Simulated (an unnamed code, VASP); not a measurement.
# Si5H32C3 in VASP and in the unnamed code

```
C H Si
1.0
     8.65795    0.00000    0.00000
     0.00000    8.65795    0.00000
     0.00000    0.00000    8.65795
C H Si
3 32 5
Direct
  0.40084 0.99616 0.01548
  0.81862 0.77567 0.64981
  0.71155 0.26106 0.99229
  0.32282 0.06009 0.93812
  0.49972 0.95250 0.94951
  0.33735 0.90077 0.07052
  0.44288 0.07513 0.10587
  0.77970 0.83814 0.54652
  0.83378 0.85784 0.74534
  0.92863 0.71783 0.62456
  0.73200 0.68857 0.68125
  0.79931 0.33821 0.04123
  0.59847 0.29332 0.04043
  0.73772 0.14126 0.02483
  0.70843 0.27214 0.86639
  0.57207 0.35470 0.57715
  0.76914 0.15473 0.57174
  0.52255 0.11336 0.44242
  0.70742 0.29616 0.33879
  0.93612 0.81072 0.10209
  0.79968 0.69254 0.31768
  0.74270 0.61251 0.05603
  0.98775 0.54357 0.17503
  0.45364 0.73017 0.19988
  0.48511 0.72002 0.47912
  0.25903 0.60388 0.35998
  0.51184 0.48848 0.32159
  0.19628 0.26922 0.34410
  0.11144 0.15117 0.10420
  0.19340 0.98996 0.32090
  0.95107 0.13067 0.33066
  0.14115 0.53565 0.91477
  0.32791 0.43081 0.09463
  0.28510 0.30383 0.84975
  0.41685 0.55174 0.85796
  0.64319 0.23011 0.48265
  0.86669 0.66498 0.16236
  0.42702 0.63558 0.34090
  0.11278 0.13504 0.27520
  0.29280 0.45588 0.92825
```

Alike in both runs: functional PBE; dispersion D3(BJ); k mesh 1 × 1 × 1; occupations fermi-dirac, width 0.02 eV; no spin polarisation.

The unnamed code relaxed the structure, and its values are those at the end. VASP's run is a single point on that final structure, the one shown.

|  | VASP | unnamed code |
| --- | --- | --- |
| version | VASP 6.6.1 | unnamed code |
| potentials or method | VASP PAW PBE potentials, release 64 (C, H, Si) | scalar-relativistic, plane waves, PAW |
| plane-wave cutoff (eV) | 520 | 420 |
| valence electrons in the cell | 64 | 64 |

VASP gave:

- rms of the force components (eV/Å): 0.061

Q: Estimate the unnamed code's values.

A: rms of the force components (eV/Å): 0.067.

Run times:

|  | VASP | unnamed code |
| --- | --- | --- |
| wall time | not given | 20 s |
| run on | 1 core | 1 thread |
| processor | AMD EPYC 7R13 (Zen 3) | Arm Neoverse V2 |
| launch command | `mpirun -np 1 vasp_gam > vasp.out` | `dft run input.yaml --threads 1 --pin off --max-ram 3072MiB --backend cpu --events-out ev --progress --plain --runs-dir out` |

Each run was timed once on a host shared with other jobs, which can slow it. The unnamed code's time covers its whole relaxation, of 6 steps. The unnamed code was a development build.
